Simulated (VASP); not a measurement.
# TiMo4 (P6/mmm) in VASP: single point with PBE

Aim: the single point of TiMo4 with PBE.

Program: VASP 6.6.1. These are calculated values, not measurements. Logs are shortened: lines on timing, memory, paths and dates and some standing lists are left out, and cuts for length are marked.

## (1) The cell of the first run

It takes space group P6/mmm (No. 191, hexagonal). The conventional cell has a = 5.260 Å, b = 5.260 Å, c = 4.410 Å, α = 90.00°, β = 90.00°, γ = 120.00°. Ti (site symmetry 6/mmm) has 8 Mo at 2.21 to 2.63 Å within 2.9 Å. Within 3.5 Å of Mo (site symmetry mmm) lie 8 Mo at 2.63 to 3.43 Å and 2 Ti at 2.63 Å. Mo (site symmetry 6/mmm) has 2 Ti at 2.21 Å within 2.9 Å.

The cell was generated, and may not be a known phase.

## (2) Single point, PBE

The input, INCAR:

```
SYSTEM = TiMo4
  PREC = Accurate
  ENCUT = 500
  EDIFF = 1E-6
  ISMEAR = 0
  SIGMA = 0.2
  LREAL = .FALSE.
  LASPH = .TRUE.
  NELM = 120
  ALGO = Normal
  ISIF = 2
  LWAVE = .FALSE.
  LCHARG = .TRUE.
  GGA = PE
  LELF = .TRUE.
  LVHAR = .TRUE.
  NBANDS = 42
  GGA_COMPAT = .FALSE.
```

The input, KPOINTS:

```
Automatic mesh
0
G
  4 4 4
  0 0 0
```

The input, POSCAR:

```
TiMo4
1.0
    5.2601479166     -0.0000000033      0.0000000000
   -2.6300739555      4.5554217251      0.0000000000
    0.0000000000      0.0000000000      4.4104852016
Ti Mo
1 4
Direct
    0.0000000000      0.0000000000      0.5000000000
    0.5000000000      0.0000000000      0.5000000000
    0.0000000000      0.5000000000      0.5000000000
    0.5000000000      0.5000000000      0.5000000000
    0.0000000000      0.0000000000      0.0000000000
```

Potentials or basis: VASP PAW PBE potentials, release 64 (Ti_sv, Mo_sv).

Started as:

```console
cat potpaw_PBE.64/Ti_sv/POTCAR potpaw_PBE.64/Mo_sv/POTCAR > POTCAR
mpirun -np 1 vasp_std > vasp.out
```

OUTCAR:

```text
SYSTEM = TiMo4
   PREC = Accurate
   ENCUT = 500
   EDIFF = 1E-6
   ISMEAR = 0
   LREAL = .FALSE.
   LASPH = .TRUE.
   NELM = 120
   ISIF = 2
   GGA = PE

 ion  position               nearest neighbor table
   1  0.000  0.000  0.500-   5 2.21   5 2.21   4 2.63   4 2.63   2 2.63   2 2.63   3 2.63   3 2.63

   2  0.500  0.000  0.500-   3 2.63   3 2.63   1 2.63   1 2.63   4 2.63   4 2.63   5 3.43   5 3.43
                             5 3.43   5 3.43
   3  0.000  0.500  0.500-   2 2.63   2 2.63   4 2.63   4 2.63   1 2.63   1 2.63   5 3.43   5 3.43
                             5 3.43   5 3.43
   4  0.500  0.500  0.500-   1 2.63   1 2.63   3 2.63   3 2.63   2 2.63   2 2.63   5 3.43   5 3.43
                             5 3.43   5 3.43
   5  0.000  0.000  0.000-   1 2.21   1 2.21   4 3.43   4 3.43   4 3.43   4 3.43   2 3.43   2 3.43
                             2 3.43   2 3.43   3 3.43   3 3.43   3 3.43   3 3.43

  LATTYP: Found a hexagonal cell.
 ALAT       =     5.2601479166
 C/A-ratio  =     0.8384717068

  Lattice vectors:

 A1 = (   5.2601479166,  -0.0000000033,   0.0000000000)
 A2 = (  -2.6300739555,   4.5554217251,   0.0000000000)
 A3 = (   0.0000000000,   0.0000000000,   4.4104852016)

Analysis of symmetry for initial positions (statically):
=====================================================================
 Subroutine PRICEL returns:
 Original cell was already a primitive cell.

 Routine SETGRP: Setting up the symmetry group for a
 hexagonal supercell.

 Subroutine GETGRP returns: Found 24 space group operations
 (whereof 24 operations were pure point group operations)
 out of a pool of 24 trial point group operations.

The static configuration has the point symmetry D_6h.

Analysis of symmetry for dynamics (positions and initial velocities):
=====================================================================
 Subroutine PRICEL returns:
 Original cell was already a primitive cell.

 Routine SETGRP: Setting up the symmetry group for a
 hexagonal supercell.

 Subroutine GETGRP returns: Found 24 space group operations
 (whereof 24 operations were pure point group operations)
 out of a pool of 24 trial point group operations.

The dynamic configuration has the point symmetry D_6h.

 Subroutine INISYM returns: Found 24 space group operations
 (whereof 24 operations are pure point group operations),
 and found     1 'primitive' translations

----------------------------------------------------------------------------------------

                                     Primitive cell

  volume of cell :     105.6849

  direct lattice vectors                    reciprocal lattice vectors
     5.260147917 -0.000000003  0.000000000     0.190108722  0.109759322  0.000000000
    -2.630073955  4.555421725  0.000000000     0.000000000  0.219518644  0.000000000
     0.000000000  0.000000000  4.410485202     0.000000000  0.000000000  0.226732424

  length of vectors
     5.260147917  5.260147917  4.410485202     0.219518644  0.219518644  0.226732424

  position of ions in fractional coordinates (direct lattice)
     0.000000000  0.000000000  0.500000000
     0.500000000  1.000000000  0.500000000
     0.000000000  0.500000000  0.500000000
     0.500000000  0.500000000  0.500000000
     0.000000000  0.000000000  0.000000000

  ion indices of the primitive-cell ions
   primitive index   ion index
                 1           1
                 2           2
                 3           3
                 4           4
                 5           5

----------------------------------------------------------------------------------------

 KPOINTS: Automatic mesh

Automatic generation of k-mesh.
 Grid dimensions read from file:
 generate k-points for:    4    4    4

 Generating k-lattice:

  Cartesian coordinates                     Fractional coordinates (reciprocal lattice)
     0.047527181  0.027439830  0.000000000     0.250000000  0.000000000  0.000000000
     0.000000000  0.054879661  0.000000000    -0.000000000  0.250000000  0.000000000
     0.000000000  0.000000000  0.056683106     0.000000000  0.000000000  0.250000000

  Length of vectors
     0.054879661  0.054879661  0.056683106

  Shift w.r.t. Gamma in fractional coordinates (k-lattice)
     0.000000000  0.000000000  0.000000000

 Subroutine IBZKPT returns following result:
 ===========================================

 Found     12 irreducible k-points:

 Following reciprocal coordinates:
            Coordinates               Weight
  0.000000  0.000000  0.000000      1.000000
  0.250000 -0.000000  0.000000      6.000000
  0.500000 -0.000000  0.000000      3.000000
  0.250000  0.250000  0.000000      6.000000
  0.000000  0.000000  0.250000      2.000000
  0.250000 -0.000000  0.250000     12.000000
  0.500000 -0.000000  0.250000      6.000000
  0.250000  0.250000  0.250000     12.000000
  0.000000  0.000000  0.500000      1.000000
  0.250000 -0.000000  0.500000      6.000000
  0.500000 -0.000000  0.500000      3.000000
  0.250000  0.250000  0.500000      6.000000
   k-points           NKPTS =     12   k-points in BZ     NKDIM =     12   number of bands    NBANDS=     42
   number of dos      NEDOS =    301   number of ions     NIONS =      5
   total plane-waves  NPLWV =  51200
   dimension x,y,z NGX =    40 NGY =   40 NGZ =   32
   dimension x,y,z NGXF=    80 NGYF=   80 NGZF=   64
   ions per type =               1   4
   NGX,Y,Z   is equivalent  to a cutoff of  12.64, 12.64, 12.06 a.u.
   NGXF,Y,Z  is equivalent  to a cutoff of  25.28, 25.28, 24.12 a.u.
 SYSTEM =  TiMo4
   PREC   = accura    normal or accurate (medium, high low for compatibility)
   ISTART =      0    job   : 0-new  1-cont  2-samecut
   ICHARG =      2    charge: 1-file 2-atom 10-const
   ISPIN  =      1    spin polarized calculation?
   LNONCOLLINEAR =      F non collinear calculations
   LSORBIT =      F    spin-orbit coupling
   LASPH  =      T    aspherical Exc in radial PAW
   ENCUT  =  500.0 eV  36.75 Ry    6.06 a.u.   9.59  9.59  8.04*2*pi/ulx,y,z
   NELM   =    120;   NELMIN=  2; NELMDL= -5     # of ELM steps
   EDIFF  = 0.1E-05   stopping-criterion for ELM
   LREAL  =      F    real-space projection
   EDIFFG = 0.1E-04   stopping-criterion for IOM
   NSW    =      0    number of steps for IOM
   IBRION =     -1    ionic relax: 0-MD 1-quasi-New 2-CG
   NFREE  =      0    steps in history (QN), initial steepest desc. (CG)
   ISIF   =      2    stress and relaxation
   ISYM   =      2    0-nonsym 1-usesym 2-fastsym
   POTIM  = 0.5000    time-step for ionic-motion
   TEBEG  =    0.0;   TEEND  =   0.0 temperature during run
   PSTRESS=    0.0 pullay stress
   NELECT =      68.0000    total number of electrons
   NUPDOWN=      -1.0000    fix difference up-down
   EMIN   =  10.00;   EMAX   =-10.00  energy-range for DOS
   EFERMI =   0.00;   METHOD = LEGACY
   ISMEAR =     0;   SIGMA  =   0.20  broadening in eV -4-tet -1-fermi 0-gaus
   EFERMI_NEDOS =   21; number of points for ismear=-14 and -15
   IALGO  =     38    algorithm
   IMIX   =      4    mixing-type and parameters
     AMIX     =   0.40;   BMIX     =  1.00
     AMIX_MAG =   1.60;   BMIX_MAG =  1.00
  volume/ion in A,a.u.               =      21.14       142.64
  Fermi-wavevector in a.u.,A,eV,Ry     =   1.413319  2.670785 27.177233  1.997470
  Thomas-Fermi vector in A             =   2.534977
   LORBIT       =      0    0 simple, 1 ext, 2 COOP (PROOUT), +10 PAW based schemes
   GGA     = PE    functional components
   LHFCALC =     F    Hartree Fock is set to
   AEXX    =    0.0000 exact exchange contribution
   IVDW    =     0    specifies the selected vdW correction
   LEPSILON=     F    determine dielectric tensor
   LRPA    =     F    only Hartree local field effects (RPA)
 non-spin polarized calculation
 Gauss-broadening in eV      SIGMA  =   0.20
  energy-cutoff  :      500.00
  volume of cell :      105.68
 maximum number of plane-waves:      2710
 NGX is ok and might be reduce to    40

 number of electron      67.9999992 magnetization

 Free energy of the ion-electron system (eV)
  ---------------------------------------------------
  ext. energy  EPLUGINS =         0.00000000
  ---------------------------------------------------
  free energy    TOTEN  =       -42.92503440 eV

  energy without entropy =      -42.76470846  energy(sigma->0) =      -42.84487143

 E-fermi :   7.3510     XC(G=0): -11.1267

 val. band max:        7.3180436346   @ k =   0.2500   0.2500   0.2500
 cond. band min:       7.3578201003   @ k =   0.2500   0.2500   0.5000
 fundamental gap:      0.0397764657
 Fermi energy:         7.3510261199

 k-point     1 :       0.0000    0.0000    0.0000
  band No.  band energies     occupation
      1     -53.4520      2.00000
      2     -53.3135      2.00000
      3     -53.1926      2.00000
      4     -53.1926      2.00000
      5     -48.4570      2.00000
      6     -28.6181      2.00000
[... 34 lines left out ...]
     41      10.1847      0.00000
     42      10.1861      0.00000

 k-point     2 :       0.2500   -0.0000    0.0000
  band No.  band energies     occupation
      1     -53.4192      2.00000
      2     -53.3141      2.00000
      3     -53.2258      2.00000
      4     -53.1928      2.00000
      5     -48.4589      2.00000
      6     -28.6151      2.00000
[... 34 lines left out ...]
     41       9.5492      0.00000
     42      10.0316      0.00000

 k-point     3 :       0.5000   -0.0000    0.0000
  band No.  band energies     occupation
      1     -53.3638      2.00000
      2     -53.3196      2.00000
      3     -53.2766      2.00000
      4     -53.1930      2.00000
      5     -48.4607      2.00000
      6     -28.6121      2.00000
[... 357 lines left out ...]
      4     -53.1930      2.00000
      5     -48.5177      2.00000
      6     -28.0157      2.00000
[... 34 lines left out ...]
     41       9.4493      0.00000
     42       9.9005      0.00000

 k-point    12 :       0.2500    0.2500    0.5000
  band No.  band energies     occupation
      1     -53.3641      2.00000
      2     -53.2956      2.00000
      3     -53.2790      2.00000
      4     -53.1934      2.00000
      5     -48.5177      2.00000
      6     -27.9444      2.00000
[... 34 lines left out ...]
     41       9.5461      0.00000
     42       9.6105      0.00000

------------------------ aborting loop because EDIFF is reached ----------------------------------------

  FORCE on cell =-STRESS in cart. coord.  units (eV):
  Direction    XX          YY          ZZ          XY          YZ          ZX
  --------------------------------------------------------------------------------------
  -------------------------------------------------------------------------------------
  Total        0.0737192      0.0737192      0.3281191     -0.0000000     -0.0000000      0.0000000
  in kB        1.1175795      1.1175795      4.9742673     -0.0000000     -0.0000000      0.0000000
  external PRESSURE =       2.4031421 kB  Pullay stress =       0.0000000 kB

 VOLUME and BASIS-vectors are now :
 -----------------------------------------------------------------------------
  energy-cutoff  :      500.00
  volume of cell :      105.68
      direct lattice vectors                 reciprocal lattice vectors
     5.260147917 -0.000000003  0.000000000     0.190108722  0.109759322  0.000000000
    -2.630073955  4.555421725  0.000000000     0.000000000  0.219518644  0.000000000
     0.000000000  0.000000000  4.410485202     0.000000000  0.000000000  0.226732424

 POSITION                                       TOTAL-FORCE (eV/Angst)
 -----------------------------------------------------------------------------------
      0.00000      0.00000      2.20524         0.000000      0.000000      0.000000
      2.63007     -0.00000      2.20524        -0.000000      0.000000      0.000000
     -1.31504      2.27771      2.20524         0.000000      0.000000      0.000000
      1.31504      2.27771      2.20524        -0.000000      0.000000      0.000000
      0.00000      0.00000      0.00000        -0.000000      0.000000      0.000000
 -----------------------------------------------------------------------------------
    total drift:                               -0.000000      0.000000     -0.000000

  FREE ENERGIE OF THE ION-ELECTRON SYSTEM (eV)
  ---------------------------------------------------
  free  energy   TOTEN  =       -42.9250343951 eV

  energy  without entropy=      -42.7647084582  energy(sigma->0) =      -42.84487143
```

Run time: 67 s. Hardware: 1 thread of Intel Xeon 8481C, shared host; peak memory 0.23 GiB.

What came out:

```
Free energy            : -42.9250 eV
Pressure               : 0.2 GPa
Band gap on the k mesh : zero (bands 34 and 35 overlap by 1.15 eV)
```

Stress tensor (GPa, compression positive):
```
0.11 0.00 0.00
0.00 0.11 0.00
0.00 0.00 0.50
```

Levels at points of the mesh, in eV from the Fermi level:
```csv
k point,band 29,band 30,band 31,band 32,band 33,band 34,band 35,band 36,band 37,band 38
"(0.00, 0.00, 0.00)",-2.56,-0.74,-0.74,0.32,0.32,0.77,0.77,2.00,2.32,2.32
"(0.50, 0.00, 0.00)",-1.62,-1.37,-1.03,-0.74,-0.72,-0.49,-0.38,-0.04,0.32,0.41
"(0.00, 0.00, 0.50)",-0.90,-0.90,-0.25,-0.09,-0.09,0.27,0.27,0.85,1.64,1.64
"(0.50, 0.00, 0.50)",-1.24,-1.21,-0.84,-0.35,-0.04,0.40,0.60,0.63,0.70,0.81
```

The gap in the log of VASP goes by the Fermi energy; the results here count the filled bands.